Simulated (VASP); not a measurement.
# AlFe (CsCl type) (Pm-3m) in VASP: further runs

AlFe (CsCl type) is run at these levels: HSE06; tasks: single point.

All numbers are computed with VASP 6.6.1; they aren't measurements. Logs are shortened: lines on timing, memory, paths and dates and some standing lists are left out, and cuts for length are marked.

### 1 The cell of the first run

It takes space group Pm-3m (No. 221, cubic). The conventional cell has a = 2.880 Å, b = 2.880 Å, c = 2.880 Å, α = 90.00°, β = 90.00°, γ = 90.00°. Fe (site symmetry m-3m) has 8 Al at 2.49 Å and 6 Fe at 2.88 Å within 3.3 Å. Al (site symmetry m-3m) has 8 Fe at 2.49 Å and 6 Al at 2.88 Å within 3.3 Å.

### 2 Single point, HSE06

POSCAR reads:

```
AlFe
1.0
    2.8795349538      0.0000000000      0.0000000000
    0.0000000000      2.8795349538      0.0000000000
    0.0000000000      0.0000000000      2.8795349538
Fe Al
1 1
Direct
    0.0000000000      0.0000000000      0.0000000000
    0.5000000000      0.5000000000      0.5000000000
```

INCAR.step1 reads:

```
ALGO = Normal ; EDIFF = 1E-5
ENCUT = 520 ; GGA = PE
ISIF = 2 ; ISMEAR = -1
LASPH = T ; LCHARG = F
LREAL = F ; LWAVE = T
NBANDS = 12 ; NELM = 100
PREC = Accurate ; SIGMA = 0.1
```

INCAR.step2 reads:

```
ALGO = Normal ; EDIFF = 1E-7
ENCUT = 520 ; GGA = PE
HFSCREEN = 0.2079 ; ISIF = 2
ISMEAR = -1 ; ISTART = 1
LASPH = T ; LCHARG = F
LHFCALC = T ; LREAL = F
LWAVE = F ; NBANDS = 12
NELM = 100 ; PREC = Accurate
PRECFOCK = Normal ; SIGMA = 0.1
```

KPOINTS reads:

```
k-points
0
Gamma
  4 4 4
```

Potentials or basis: VASP PAW PBE potentials, release 64 (Fe, Al).

Run with:

```console
cat potpaw_PBE.64/Fe/POTCAR potpaw_PBE.64/Al/POTCAR > POTCAR
cp INCAR.step1 INCAR
mpirun -np 1 vasp_std > vasp.out
cp INCAR.step2 INCAR
mpirun -np 1 vasp_std > vasp.out
```

OUTCAR:

```text
EDIFF = 1E-7
   ENCUT = 520
   GGA = PE
   HFSCREEN = 0.2079
   ISIF = 2
   ISMEAR = -1
   ISTART = 1
   LASPH = T
   LHFCALC = T
   LREAL = F
   NELM = 100
   PREC = Accurate
   PRECFOCK = Normal

 ion  position               nearest neighbor table
   1  0.000  0.000  0.000-   2 2.49   2 2.49   2 2.49   2 2.49   2 2.49   2 2.49   2 2.49   2 2.49

   2  0.500  0.500  0.500-   1 2.49   1 2.49   1 2.49   1 2.49   1 2.49   1 2.49   1 2.49   1 2.49

  LATTYP: Found a simple cubic cell.
 ALAT       =     2.8795349538

  Lattice vectors:

 A1 = (   2.8795349538,   0.0000000000,   0.0000000000)
 A2 = (   0.0000000000,   2.8795349538,   0.0000000000)
 A3 = (   0.0000000000,   0.0000000000,   2.8795349538)

Analysis of symmetry for initial positions (statically):
=====================================================================
 Subroutine PRICEL returns:
 Original cell was already a primitive cell.

 Routine SETGRP: Setting up the symmetry group for a
 simple cubic supercell.

 Subroutine GETGRP returns: Found 48 space group operations
 (whereof 48 operations were pure point group operations)
 out of a pool of 48 trial point group operations.

The static configuration has the point symmetry O_h .

Analysis of symmetry for dynamics (positions and initial velocities):
=====================================================================
 Subroutine PRICEL returns:
 Original cell was already a primitive cell.

 Routine SETGRP: Setting up the symmetry group for a
 simple cubic supercell.

 Subroutine GETGRP returns: Found 48 space group operations
 (whereof 48 operations were pure point group operations)
 out of a pool of 48 trial point group operations.

The dynamic configuration has the point symmetry O_h .

 Subroutine INISYM returns: Found 48 space group operations
 (whereof 48 operations are pure point group operations),
 and found     1 'primitive' translations

----------------------------------------------------------------------------------------

                                     Primitive cell

  volume of cell :      23.8763

  direct lattice vectors                    reciprocal lattice vectors
     2.879534954  0.000000000  0.000000000     0.347278299  0.000000000  0.000000000
     0.000000000  2.879534954  0.000000000     0.000000000  0.347278299  0.000000000
     0.000000000  0.000000000  2.879534954     0.000000000  0.000000000  0.347278299
[... 85 lines left out ...]
   EFERMI_NEDOS =   21; number of points for ismear=-14 and -15
   IALGO  =     38    algorithm
   IMIX   =      1    mixing-type and parameters
     AMIX     =   0.40;   BMIX     =  1.00
     AMIX_MAG =   1.60;   BMIX_MAG =  1.00
  volume/ion in A,a.u.               =      11.94        80.56
  Fermi-wavevector in a.u.,A,eV,Ry     =   1.264397  2.389363 21.751622  1.598699
  Thomas-Fermi vector in A             =   2.397704
   LORBIT       =      0    0 simple, 1 ext, 2 COOP (PROOUT), +10 PAW based schemes
   GGA     = PE    functional components
   LHFCALC =     T    Hartree Fock is set to
   PRECFOCK=normal    Normal, Fast or Accurate (Low or Medium for compatibility)
   ENCUT4O =  -1.0   cutoff for four orbital integrals eV
   NKREDX  =     1    reduce k-point grid by
   NKREDY  =     1    reduce k-point grid by
   NKREDZ  =     1    reduce k-point grid by
   AEXX    =    0.2500 exact exchange contribution
   HFSCREEN=    0.2079 screening length (either q_TF or 0.3 A-1)
   HFSCREENC=   0.2079 screening length for correlation (either q_TF or 0.3 A-1)
   ENCUTFOCK=  -1.0 apply spherical cutoff to Coloumb kernel
   IVDW    =     0    specifies the selected vdW correction
   LEPSILON=     F    determine dielectric tensor
   LRPA    =     F    only Hartree local field effects (RPA)
 non-spin polarized calculation
  energy-cutoff  :      520.00
  volume of cell :       23.88
 maximum number of plane-waves:       660
 NGX is ok and might be reduce to    24
  NGX = 18; NGY = 18; NGZ = 18

 number of electron      10.9999994 magnetization

 Free energy of the ion-electron system (eV)
  ---------------------------------------------------
  ext. energy  EPLUGINS =         0.00000000
  ---------------------------------------------------
  free energy    TOTEN  =       -15.08554065 eV

  energy without entropy =      -15.05057245  energy(sigma->0) =      -15.06805655

 E-fermi :   7.2288     XC(G=0):  -9.8953

 val. band max:        7.1811421532   @ k =   0.2500   0.0000   0.0000
 cond. band min:       7.2779992642   @ k =   0.5000   0.0000   0.0000
 fundamental gap:      0.0968571110
 Fermi energy:         7.2288495337

 k-point     1 :       0.0000    0.0000    0.0000
  band No.  band energies     occupation
      1      -3.9498      2.00000
      2       5.1391      2.00000
      3       5.1391      2.00000
      4       7.0869      1.61051
      5       7.0869      1.61046
      6       7.0869      1.61044
      7      14.8644      0.00000
      8      14.8644      0.00000
      9      14.8644      0.00000
     10      18.3806      0.00000
     11      18.3806      0.00000
     12      24.7187      0.00000
[... 121 lines left out ...]
 k-point    10 :       0.5000    0.5000    0.5000
  band No.  band energies     occupation
      1       3.3547      2.00000
      2       3.3547      2.00000
      3       3.3547      2.00000
      4       9.3725      0.00000
      5       9.3725      0.00000
      6      11.2593      0.00000
      7      11.2593      0.00000
      8      11.2593      0.00000
      9      12.5696      0.00000
     10      14.5839      0.00000
     11      14.5839      0.00000
     12      14.5839      0.00000

------------------------ aborting loop because EDIFF is reached ----------------------------------------

  FORCE on cell =-STRESS in cart. coord.  units (eV):
  Direction    XX          YY          ZZ          XY          YZ          ZX
  --------------------------------------------------------------------------------------
  -------------------------------------------------------------------------------------
  Total       -1.7518145     -1.7518145     -1.7518145     -0.0000000     -0.0000000      0.0000000
  in kB     -117.5524384   -117.5524384   -117.5524384     -0.0000000     -0.0000000      0.0000000
  external PRESSURE =    -117.5524384 kB  Pullay stress =       0.0000000 kB

 VOLUME and BASIS-vectors are now :
 -----------------------------------------------------------------------------
  energy-cutoff  :      520.00
  volume of cell :       23.88
      direct lattice vectors                 reciprocal lattice vectors
     2.879534954  0.000000000  0.000000000     0.347278299  0.000000000  0.000000000
     0.000000000  2.879534954  0.000000000     0.000000000  0.347278299  0.000000000
     0.000000000  0.000000000  2.879534954     0.000000000  0.000000000  0.347278299

 POSITION                                       TOTAL-FORCE (eV/Angst)
 -----------------------------------------------------------------------------------
      0.00000      0.00000      0.00000         0.000000      0.000000      0.000000
      1.43977      1.43977      1.43977         0.000000      0.000000      0.000000
 -----------------------------------------------------------------------------------
    total drift:                                0.000002      0.000003      0.000002

  FREE ENERGIE OF THE ION-ELECTRON SYSTEM (eV)
  ---------------------------------------------------
  free  energy   TOTEN  =       -15.0855406488 eV

  energy  without entropy=      -15.0505724507  energy(sigma->0) =      -15.06805655
```

OSZICAR.step1:

```text
N       E                     dE             d eps       ncg     rms          rms(c)
DAV:   1     0.305285159098E+02    0.30529E+02   -0.50287E+03   256   0.952E+02
DAV:   2    -0.133201287365E+02   -0.43849E+02   -0.40300E+02   240   0.161E+02
DAV:   3    -0.146260021825E+02   -0.13059E+01   -0.12901E+01   316   0.325E+01
DAV:   4    -0.146451957120E+02   -0.19194E-01   -0.19186E-01   264   0.345E+00
DAV:   5    -0.146458578945E+02   -0.66218E-03   -0.66217E-03   292   0.755E-01    0.136E+01
DAV:   6    -0.165634787682E+02   -0.19176E+01   -0.49676E+01   260   0.987E+01    0.177E+01
DAV:   7    -0.127872704318E+02    0.37762E+01   -0.29955E+01   264   0.633E+01    0.236E+00
DAV:   8    -0.127669963370E+02    0.20274E-01   -0.14684E-01   280   0.331E+00    0.145E+00
DAV:   9    -0.127550506324E+02    0.11946E-01   -0.36415E-02   280   0.251E+00    0.331E-01
DAV:  10    -0.127546619147E+02    0.38872E-03   -0.15185E-03   340   0.477E-01    0.158E-01
DAV:  11    -0.127546469085E+02    0.15006E-04   -0.19307E-05   240   0.391E-02    0.225E-02
DAV:  12    -0.127546424427E+02    0.44658E-05   -0.21950E-05   144   0.562E-02
   1 F= -.12754642E+02 E0= -.12724733E+02  d E =-.598182E-01
```

Wall time 4.8 min (1 thread of AMD EPYC 7R43 (Zen 3), shared host); peak memory 0.21 GiB.

Results:

```
Free energy            : -15.0855 eV
Pressure               : -11.8 GPa
Band gap on the k mesh : zero (an odd number of electrons rules out a gap without spin polarisation)
```

Caveat: the k points lie up to 0.55 Å⁻¹ apart, too coarse for converged energies and pressures of a metal; the PAW data sets were made with another functional, which shifts forces and pressure a little; the run has no spin polarisation. Spin polarisation is off, so any magnetic state and its effect on volume and gap are missing.

### 3 Single point, HSE06

POSCAR is that of step 2.

INCAR.step1 reads:

```
SYSTEM = AlFe
PREC = Accurate ; ENCUT = 520
EDIFF = 1E-5 ; ISMEAR = -1
SIGMA = 0.1 ; LREAL = .False.
LASPH = .True. ; NELM = 60
ALGO = Normal ; ISIF = 2
LWAVE = .True. ; LCHARG = .False.
GGA = PE ; NBANDS = 12
```

INCAR.step2 reads:

```
SYSTEM = AlFe
PREC = Accurate ; ENCUT = 520
EDIFF = 1E-7 ; ISMEAR = -1
SIGMA = 0.1 ; LREAL = .False.
LASPH = .True. ; NELM = 60
ALGO = Normal ; ISIF = 2
LWAVE = .False. ; LCHARG = .False.
GGA = PE ; LHFCALC = .True.
HFSCREEN = 0.2079 ; PRECFOCK = Normal
ISTART = 1 ; NBANDS = 12
```

KPOINTS reads:

```
regular mesh
0
Gamma
  4 4 4
  0 0 0
```

Potentials or basis: VASP PAW PBE potentials, release 64 (Fe, Al).

Run with:

```console
cat potpaw_PBE.64/Fe/POTCAR potpaw_PBE.64/Al/POTCAR > POTCAR
cp INCAR.step1 INCAR
mpirun -np 1 vasp_std > vasp.out
cp INCAR.step2 INCAR
mpirun -np 1 vasp_std > vasp.out
```

OUTCAR:

```text
SYSTEM = AlFe
   PREC = Accurate
   ENCUT = 520
   EDIFF = 1E-7
   ISMEAR = -1
   LREAL = .False.
   LASPH = .True.
   NELM = 60
   ISIF = 2
   GGA = PE
   LHFCALC = .True.
   HFSCREEN = 0.2079
   PRECFOCK = Normal
   ISTART = 1

 ion  position               nearest neighbor table
   1  0.000  0.000  0.000-   2 2.49   2 2.49   2 2.49   2 2.49   2 2.49   2 2.49   2 2.49   2 2.49

   2  0.500  0.500  0.500-   1 2.49   1 2.49   1 2.49   1 2.49   1 2.49   1 2.49   1 2.49   1 2.49

  LATTYP: Found a simple cubic cell.
 ALAT       =     2.8795349538

  Lattice vectors:

 A1 = (   2.8795349538,   0.0000000000,   0.0000000000)
 A2 = (   0.0000000000,   2.8795349538,   0.0000000000)
 A3 = (   0.0000000000,   0.0000000000,   2.8795349538)

Analysis of symmetry for initial positions (statically):
=====================================================================
 Subroutine PRICEL returns:
 Original cell was already a primitive cell.

 Routine SETGRP: Setting up the symmetry group for a
 simple cubic supercell.

 Subroutine GETGRP returns: Found 48 space group operations
 (whereof 48 operations were pure point group operations)
[... 168 lines left out ...]
      3       5.1391      2.00000
      4       7.0869      1.61051
      5       7.0869      1.61046
      6       7.0869      1.61044
      7      14.8644      0.00000
      8      14.8644      0.00000
      9      14.8644      0.00000
     10      18.3806      0.00000
     11      18.3806      0.00000
     12      24.7187      0.00000
[... 121 lines left out ...]
 k-point    10 :       0.5000    0.5000    0.5000
  band No.  band energies     occupation
      1       3.3547      2.00000
      2       3.3547      2.00000
      3       3.3547      2.00000
      4       9.3725      0.00000
      5       9.3725      0.00000
      6      11.2593      0.00000
      7      11.2593      0.00000
      8      11.2593      0.00000
      9      12.5696      0.00000
     10      14.5839      0.00000
     11      14.5839      0.00000
     12      14.5839      0.00000

------------------------ aborting loop because EDIFF is reached ----------------------------------------

  FORCE on cell =-STRESS in cart. coord.  units (eV):
  Direction    XX          YY          ZZ          XY          YZ          ZX
  --------------------------------------------------------------------------------------
  -------------------------------------------------------------------------------------
  Total       -1.7518145     -1.7518145     -1.7518145     -0.0000000     -0.0000000      0.0000000
  in kB     -117.5524384   -117.5524384   -117.5524384     -0.0000000     -0.0000000      0.0000000
  external PRESSURE =    -117.5524384 kB  Pullay stress =       0.0000000 kB

 VOLUME and BASIS-vectors are now :
 -----------------------------------------------------------------------------
  energy-cutoff  :      520.00
  volume of cell :       23.88
      direct lattice vectors                 reciprocal lattice vectors
     2.879534954  0.000000000  0.000000000     0.347278299  0.000000000  0.000000000
     0.000000000  2.879534954  0.000000000     0.000000000  0.347278299  0.000000000
     0.000000000  0.000000000  2.879534954     0.000000000  0.000000000  0.347278299

 POSITION                                       TOTAL-FORCE (eV/Angst)
 -----------------------------------------------------------------------------------
      0.00000      0.00000      0.00000         0.000000      0.000000      0.000000
      1.43977      1.43977      1.43977         0.000000      0.000000      0.000000
 -----------------------------------------------------------------------------------
    total drift:                                0.000002      0.000003      0.000002

  FREE ENERGIE OF THE ION-ELECTRON SYSTEM (eV)
  ---------------------------------------------------
  free  energy   TOTEN  =       -15.0855406488 eV

  energy  without entropy=      -15.0505724507  energy(sigma->0) =      -15.06805655
```

OUTCAR.step1:

```text
SYSTEM = AlFe
   PREC = Accurate
   ENCUT = 520
   EDIFF = 1E-5
   ISMEAR = -1
   LREAL = .False.
[... 356 lines left out ...]
      0.00000      0.00000      0.00000         0.000000      0.000000      0.000000
      1.43977      1.43977      1.43977         0.000000      0.000000      0.000000
 -----------------------------------------------------------------------------------
    total drift:                               -0.000000      0.000000      0.000000

  FREE ENERGIE OF THE ION-ELECTRON SYSTEM (eV)
  ---------------------------------------------------
  free  energy   TOTEN  =       -12.7546424427 eV

  energy  without entropy=      -12.6948242145  energy(sigma->0) =      -12.72473333
```

OSZICAR.step1:

```text
N       E                     dE             d eps       ncg     rms          rms(c)
DAV:   1     0.305285159098E+02    0.30529E+02   -0.50287E+03   256   0.952E+02
DAV:   2    -0.133201287365E+02   -0.43849E+02   -0.40300E+02   240   0.161E+02
DAV:   3    -0.146260021825E+02   -0.13059E+01   -0.12901E+01   316   0.325E+01
DAV:   4    -0.146451957120E+02   -0.19194E-01   -0.19186E-01   264   0.345E+00
DAV:   5    -0.146458578945E+02   -0.66218E-03   -0.66217E-03   292   0.755E-01    0.136E+01
DAV:   6    -0.165634787682E+02   -0.19176E+01   -0.49676E+01   260   0.987E+01    0.177E+01
DAV:   7    -0.127872704318E+02    0.37762E+01   -0.29955E+01   264   0.633E+01    0.236E+00
DAV:   8    -0.127669963370E+02    0.20274E-01   -0.14684E-01   280   0.331E+00    0.145E+00
DAV:   9    -0.127550506324E+02    0.11946E-01   -0.36415E-02   280   0.251E+00    0.331E-01
DAV:  10    -0.127546619147E+02    0.38872E-03   -0.15185E-03   340   0.477E-01    0.158E-01
DAV:  11    -0.127546469085E+02    0.15006E-04   -0.19307E-05   240   0.391E-02    0.225E-02
DAV:  12    -0.127546424427E+02    0.44658E-05   -0.21950E-05   144   0.562E-02
   1 F= -.12754642E+02 E0= -.12724733E+02  d E =-.598182E-01
```

Run time: 4.3 min. Hardware: 1 thread of AMD EPYC 7R43 (Zen 3), shared host; peak memory 0.21 GiB.

What came out:

| Item | Value |
| --- | --- |
| Free energy | -15.0855 eV |
| Pressure | -11.8 GPa |
| Band gap on the k mesh | zero (an odd number of electrons rules out a gap without spin polarisation) |

Caveat: the k points lie up to 0.55 Å⁻¹ apart, too coarse for converged energies and pressures of a metal; the PAW data sets were made with another functional, which shifts forces and pressure a little; the run has no spin polarisation.

[end of part 1 of 2]

The gap in the log of VASP goes by the Fermi energy; the results here count the filled bands.